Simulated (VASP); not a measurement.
Si (a cell with a defect), 17 atoms in the cell. The cell holds a defect, 17 atoms: a = 7.679 Å, b = 7.679 Å, c = 7.679 Å, α = 60.00°, β = 60.00°, γ = 60.00°. 

```yaml
Program: VASP 6.6.1
Task: single point
Functional: PBE
Dispersion: D3(BJ)
Potentials_or_basis: VASP PAW PBE potentials, release 64 (Si)
Cutoff: 400 eV
k_mesh: 2 × 2 × 2
Occupations: gaussian, width 0.02 eV
Spin: no spin polarisation
Dipole_correction: no
Further_INCAR_settings: ALGO = Normal; EDIFF = 1e-06; NBANDS = 48
```

Potentials or basis: VASP PAW PBE potentials, release 64 (Si).

Command:

```bash
$ cat potpaw_PBE.64/Si/POTCAR > POTCAR
$ mpirun -np 1 vasp_std > vasp.out
```

Hardware: 1 thread of Intel(R) Xeon(R) Processor (Emerald Rapids), on a shared host.

Q: How long does it take, and how much memory?

A: Run time: 98 s on 1 thread of Intel(R) Xeon(R) Processor (Emerald Rapids), on a shared host, peak memory 0.35 GiB. Counts: scf iterations 14, k points 8.
